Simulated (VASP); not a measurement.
# NaScCu (I4mm) in VASP: single point with LDA

Aim: the single point of NaScCu with LDA.

All numbers are computed with VASP 6.6.1; they aren't measurements. Logs are shortened: lines on timing, memory, paths and dates and some standing lists are left out, and cuts for length are marked.

### 1 The cell of the first run

Symmetry: I4mm, No. 107, tetragonal system. The conventional cell has a = 3.466 Å, b = 3.466 Å, c = 8.810 Å, α = 90.00°, β = 90.00°, γ = 90.00°. Na (site symmetry 4mm) has 5 Cu at 2.79 to 3.06 Å and 5 Sc at 2.87 to 2.89 Å and 4 Na at 3.47 Å within 3.7 Å. Within 3.8 Å of Sc (site symmetry 4mm) lie 5 Na at 2.87 to 2.89 Å and 5 Cu at 2.87 to 2.89 Å and 4 Sc at 3.47 Å. Cu (site symmetry 4mm) has 5 Na at 2.79 to 3.06 Å and 5 Sc at 2.87 to 2.89 Å and 4 Cu at 3.47 Å within 3.7 Å.

### 2 Single point, LDA

The input, INCAR:

```
  PREC = Accurate
  ENCUT = 600
  EDIFF = 1E-6
  ISMEAR = 0
  SIGMA = 0.1
  LREAL = F
  LASPH = T
  NELM = 120
  ALGO = Normal
  ISIF = 2
  LWAVE = F
  LCHARG = F
  GGA = CA
  NBANDS = 22
  GGA_COMPAT = F
```

The input, KPOINTS:

```
regular mesh
0
Gamma
  8 8 8
```

The input, POSCAR:

```
NaScCu
1.0
   -1.7331283087      1.7331283087      4.4048618449
    1.7331283087     -1.7331283087      4.4048618449
    1.7331283087      1.7331283087     -4.4048618449
Na Sc Cu
1 1 1
Direct
    0.6738445600      0.6738445600      0.0000000000
    0.0000000000      0.0000000000      0.0000000000
    0.3261554400      0.3261554400      0.0000000000
```

Potentials or basis: VASP PAW LDA potentials, release 64 (Na_pv, Sc_sv, Cu).

The run is started by

```bash
> cat potpaw_LDA.64/Na_pv/POTCAR potpaw_LDA.64/Sc_sv/POTCAR potpaw_LDA.64/Cu/POTCAR > POTCAR
> mpirun -np 1 vasp_std > vasp.out
```

OUTCAR:

```text
PREC = Accurate
   ENCUT = 600
   EDIFF = 1E-6
   ISMEAR = 0
   LREAL = F
   LASPH = T
   NELM = 120
   ISIF = 2
   GGA = CA

 ion  position               nearest neighbor table
   1  0.674  0.674  0.000-   2 2.87   2 2.89   2 2.89   2 2.89   2 2.89
   2  0.000  0.000  0.000-   1 2.87   3 2.87   3 2.89   1 2.89   1 2.89   1 2.89   3 2.89   3 2.89
                             1 2.89   3 2.89
   3  0.326  0.326  0.000-   2 2.87   2 2.89   2 2.89   2 2.89   2 2.89

  LATTYP: Found a body centered tetragonal cell.
 ALAT       =     3.4662566174
 C/A-ratio  =     2.5415670743

  Lattice vectors:

 A1 = (  -1.7331283087,   1.7331283087,   4.4048618449)
 A2 = (   1.7331283087,  -1.7331283087,   4.4048618449)
 A3 = (   1.7331283087,   1.7331283087,  -4.4048618449)

Analysis of symmetry for initial positions (statically):
=====================================================================
 Subroutine PRICEL returns:
 Original cell was already a primitive cell.

 Routine SETGRP: Setting up the symmetry group for a
 body centered tetragonal supercell.

 Subroutine GETGRP returns: Found  8 space group operations
 (whereof  8 operations were pure point group operations)
 out of a pool of 16 trial point group operations.

The static configuration has the point symmetry C_4v.

Analysis of symmetry for dynamics (positions and initial velocities):
=====================================================================
 Subroutine PRICEL returns:
 Original cell was already a primitive cell.

 Routine SETGRP: Setting up the symmetry group for a
 body centered tetragonal supercell.

 Subroutine GETGRP returns: Found  8 space group operations
 (whereof  8 operations were pure point group operations)
 out of a pool of 16 trial point group operations.

The dynamic configuration has the point symmetry C_4v.

 Subroutine INISYM returns: Found  8 space group operations
 (whereof  8 operations are pure point group operations),
 and found     1 'primitive' translations

----------------------------------------------------------------------------------------

                                     Primitive cell

  volume of cell :      52.9241

  direct lattice vectors                    reciprocal lattice vectors
    -1.733128309  1.733128309  4.404861845     0.000000000  0.288495663  0.113510938
     1.733128309 -1.733128309  4.404861845     0.288495663  0.000000000  0.113510938
     1.733128309  1.733128309 -4.404861845     0.288495663  0.288495663  0.000000000

  length of vectors
     5.040860575  5.040860575  5.040860575     0.310023355  0.310023355  0.407994479

  position of ions in fractional coordinates (direct lattice)
     0.673844560  0.673844560  0.000000000
     0.000000000  0.000000000  0.000000000
     0.326155440  0.326155440  0.000000000

  ion indices of the primitive-cell ions
   primitive index   ion index
                 1           1
                 2           2
                 3           3

----------------------------------------------------------------------------------------

 KPOINTS: regular mesh

Automatic generation of k-mesh.
 Grid dimensions read from file:
 generate k-points for:    8    8    8

 Generating k-lattice:

  Cartesian coordinates                     Fractional coordinates (reciprocal lattice)
     0.000000000  0.036061958  0.014188867     0.125000000  0.000000000  0.000000000
     0.036061958  0.000000000  0.014188867     0.000000000  0.125000000  0.000000000
     0.036061958  0.036061958  0.000000000     0.000000000  0.000000000  0.125000000

  Length of vectors
     0.038752919  0.038752919  0.050999310

  Shift w.r.t. Gamma in fractional coordinates (k-lattice)
     0.000000000  0.000000000  0.000000000

 Subroutine IBZKPT returns following result:
 ===========================================

 Found     59 irreducible k-points:

 Following reciprocal coordinates:
            Coordinates               Weight
  0.000000  0.000000  0.000000      1.000000
  0.125000  0.000000  0.000000      8.000000
  0.250000  0.000000  0.000000      8.000000
  0.375000 -0.000000  0.000000      8.000000
  0.500000  0.000000  0.000000      4.000000
  0.125000  0.125000  0.000000      8.000000
[... 16 lines left out ...]
  0.250000  0.125000  0.125000     16.000000
  0.375000  0.125000  0.125000      8.000000
 [... further k-points ...]
   k-points           NKPTS =     59   k-points in BZ     NKDIM =     59   number of bands    NBANDS=     22
   number of dos      NEDOS =    301   number of ions     NIONS =      3
   total plane-waves  NPLWV =  64000
   dimension x,y,z NGX =    40 NGY =   40 NGZ =   40
   dimension x,y,z NGXF=    80 NGYF=   80 NGZF=   80
   ions per type =               1   1   1
   NGX,Y,Z   is equivalent  to a cutoff of  13.19, 13.19, 13.19 a.u.
   NGXF,Y,Z  is equivalent  to a cutoff of  26.38, 26.38, 26.38 a.u.
 SYSTEM =  unknown system
   PREC   = accura    normal or accurate (medium, high low for compatibility)
   ISTART =      0    job   : 0-new  1-cont  2-samecut
   ICHARG =      2    charge: 1-file 2-atom 10-const
   ISPIN  =      1    spin polarized calculation?
   LNONCOLLINEAR =      F non collinear calculations
   LSORBIT =      F    spin-orbit coupling
   LASPH  =      T    aspherical Exc in radial PAW
   ENCUT  =  600.0 eV  44.10 Ry    6.64 a.u.  10.07 10.07 10.07*2*pi/ulx,y,z
   NELM   =    120;   NELMIN=  2; NELMDL= -5     # of ELM steps
   EDIFF  = 0.1E-05   stopping-criterion for ELM
   LREAL  =      F    real-space projection
   EDIFFG = 0.1E-04   stopping-criterion for IOM
   NSW    =      0    number of steps for IOM
   IBRION =     -1    ionic relax: 0-MD 1-quasi-New 2-CG
   NFREE  =      0    steps in history (QN), initial steepest desc. (CG)
   ISIF   =      2    stress and relaxation
   ISYM   =      2    0-nonsym 1-usesym 2-fastsym
   POTIM  = 0.5000    time-step for ionic-motion
   TEBEG  =    0.0;   TEEND  =   0.0 temperature during run
   PSTRESS=    0.0 pullay stress
   NELECT =      29.0000    total number of electrons
   NUPDOWN=      -1.0000    fix difference up-down
   EMIN   =  10.00;   EMAX   =-10.00  energy-range for DOS
   EFERMI =   0.00;   METHOD = LEGACY
   ISMEAR =     0;   SIGMA  =   0.10  broadening in eV -4-tet -1-fermi 0-gaus
   EFERMI_NEDOS =   21; number of points for ismear=-14 and -15
   IALGO  =     38    algorithm
   IMIX   =      4    mixing-type and parameters
     AMIX     =   0.40;   BMIX     =  1.00
     AMIX_MAG =   1.60;   BMIX_MAG =  1.00
  volume/ion in A,a.u.               =      17.64       119.05
  Fermi-wavevector in a.u.,A,eV,Ry     =   1.339645  2.531561 24.417663  1.794648
  Thomas-Fermi vector in A             =   2.468020
   LORBIT       =      0    0 simple, 1 ext, 2 COOP (PROOUT), +10 PAW based schemes
   GGA     = CA    functional components
   LHFCALC =     F    Hartree Fock is set to
   AEXX    =    0.0000 exact exchange contribution
   IVDW    =     0    specifies the selected vdW correction
   LEPSILON=     F    determine dielectric tensor
   LRPA    =     F    only Hartree local field effects (RPA)
 non-spin polarized calculation
 Gauss-broadening in eV      SIGMA  =   0.10
  energy-cutoff  :      600.00
  volume of cell :       52.92
 maximum number of plane-waves:      1798
   NGX = 21   NGY = 21   NGZ = 21

 number of electron      29.0000002 magnetization

 Free energy of the ion-electron system (eV)
  ---------------------------------------------------
  ext. energy  EPLUGINS =         0.00000000
  ---------------------------------------------------
  free energy    TOTEN  =       -11.74730004 eV

  energy without entropy =      -11.73256715  energy(sigma->0) =      -11.73993359

 E-fermi :   4.2776     XC(G=0): -10.6499

 val. band max:        4.2762766559   @ k =   0.3750  -0.0000   0.0000
 cond. band min:       4.2850080820   @ k =   0.3750   0.1250   0.1250
 fundamental gap:      0.0087314261
 Fermi energy:         4.2775636759

 k-point     1 :       0.0000    0.0000    0.0000
  band No.  band energies     occupation
      1     -45.0759      2.00000
      2     -24.1020      2.00000
      3     -23.9856      2.00000
      4     -23.9856      2.00000
      5     -19.5014      2.00000
      6     -19.4543      2.00000
[... 14 lines left out ...]
     21      12.0273      0.00000
     22      12.0285      0.00000

 k-point     2 :       0.1250    0.0000    0.0000
  band No.  band energies     occupation
      1     -45.0745      2.00000
      2     -24.1003      2.00000
      3     -24.0045      2.00000
      4     -23.9838      2.00000
      5     -19.5007      2.00000
      6     -19.4621      2.00000
[... 14 lines left out ...]
     21      10.5985      0.00000
     22      12.2427      0.00000

 k-point     3 :       0.2500    0.0000    0.0000
  band No.  band energies     occupation
      1     -45.0709      2.00000
      2     -24.0962      2.00000
      3     -24.0498      2.00000
      4     -23.9794      2.00000
      5     -19.4991      2.00000
      6     -19.4804      2.00000
[... 14 lines left out ...]
     21      10.5467      0.00000
     22      11.7368      0.00000

 k-point     4 :       0.3750   -0.0000    0.0000
  band No.  band energies     occupation
      1     -45.0673      2.00000
      2     -24.0950      2.00000
      3     -24.0919      2.00000
      4     -23.9750      2.00000
      5     -19.5017      2.00000
      6     -19.4942      2.00000
[... 14 lines left out ...]
     21      10.4270      0.00000
     22      12.5796      0.00000

 k-point     5 :       0.5000    0.0000    0.0000
  band No.  band energies     occupation
      1     -45.0658      2.00000
      2     -24.1132      2.00000
      3     -24.0905      2.00000
      4     -23.9731      2.00000
      5     -19.5079      2.00000
      6     -19.4947      2.00000
[... 417 lines left out ...]
 k-point    22 :       0.1250    0.1250    0.1250
  band No.  band energies     occupation
      1     -45.0659      2.00000
      2     -24.0896      2.00000
      3     -24.0439      2.00000
      4     -24.0421      2.00000
      5     -19.4979      2.00000
      6     -19.4783      2.00000
[... 14 lines left out ...]
     21       9.8593      0.00000
     22      11.0981      0.00000

 k-point    23 :       0.2500    0.1250    0.1250
  band No.  band energies     occupation
      1     -45.0623      2.00000
      2     -24.0881      2.00000
      3     -24.0844      2.00000
      4     -24.0383      2.00000
      5     -19.4992      2.00000
      6     -19.4929      2.00000
[... 14 lines left out ...]
     21       9.9740      0.00000
     22      10.8090      0.00000

 k-point    24 :       0.3750    0.1250    0.1250
  band No.  band energies     occupation
      1     -45.0609      2.00000
      2     -24.1061      2.00000
      3     -24.0828      2.00000
      4     -24.0363      2.00000
      5     -19.5034      2.00000
      6     -19.4954      2.00000
[... 14 lines left out ...]
     21      10.0480      0.00000
     22      10.6796      0.00000

 [... further k-points ...]
[... 5 lines left out ...]
  --------------------------------------------------------------------------------------
  -------------------------------------------------------------------------------------
  Total        0.6563330      0.6563330      0.7211091      0.0000000      0.0000000     -0.0000000
  in kB       19.8692321     19.8692321     21.8302057      0.0000000      0.0000000     -0.0000000
  external PRESSURE =      20.5228899 kB  Pullay stress =       0.0000000 kB

 VOLUME and BASIS-vectors are now :
 -----------------------------------------------------------------------------
  energy-cutoff  :      600.00
  volume of cell :       52.92
      direct lattice vectors                 reciprocal lattice vectors
    -1.733128309  1.733128309  4.404861845     0.000000000  0.288495663  0.113510938
     1.733128309 -1.733128309  4.404861845     0.288495663  0.000000000  0.113510938
     1.733128309  1.733128309 -4.404861845     0.288495663  0.288495663  0.000000000

 POSITION                                       TOTAL-FORCE (eV/Angst)
 -----------------------------------------------------------------------------------
      0.00000      0.00000      5.93638         0.000000      0.000000      0.576168
      0.00000      0.00000      0.00000        -0.000000     -0.000000     -1.403034
      0.00000      0.00000      2.87334         0.000000      0.000000      0.826866
 -----------------------------------------------------------------------------------
    total drift:                               -0.000000     -0.000000     -0.000283

  FREE ENERGIE OF THE ION-ELECTRON SYSTEM (eV)
  ---------------------------------------------------
  free  energy   TOTEN  =       -11.7473000374 eV

  energy  without entropy=      -11.7325671470  energy(sigma->0) =      -11.73993359
```

Run time: 1.9 min. Hardware: 1 thread of Intel Xeon (Emerald Rapids), shared host; peak memory 0.26 GiB.

What came out:

```yaml
Free_energy: -11.7473 eV
Pressure: 2.1 GPa
Largest_force: 1.403 eV/Å
Band_gap_on_the_k_mesh: zero (an odd number of electrons rules out a gap without spin polarisation)
```

Forces in eV/Å, atoms in the order of the input:
```
Na   0.000  0.000  0.576
Sc   0.000  0.000 -1.403
Cu   0.000  0.000  0.827
```

Stress tensor (GPa, compression positive):
```
1.99 0.00 0.00
0.00 1.99 0.00
0.00 0.00 2.18
```

Levels at points of the mesh, in eV from the Fermi level:
```tsv
k point	band 10	band 11	band 12	band 13	band 14	band 15	band 16	band 17	band 18	band 19
(0.00, 0.00, 0.00)	-3.28	-2.94	-2.94	-2.86	-0.95	0.04	1.43	1.43	2.29	2.42
(0.50, 0.00, 0.00)	-3.13	-3.04	-3.00	-2.38	-2.06	0.06	0.70	1.34	1.37	2.04
(0.50, 0.50, 0.00)	-3.19	-3.15	-2.61	-1.69	-0.90	-0.05	0.33	0.87	2.53	2.82
(0.50, 0.50, 0.50)	-3.37	-3.21	-2.97	-2.97	-2.85	0.09	1.40	1.89	1.89	2.40
```

Caveat: forces of over 1 eV/Å act on the atoms, so gaps and moduli don't describe the material at rest.
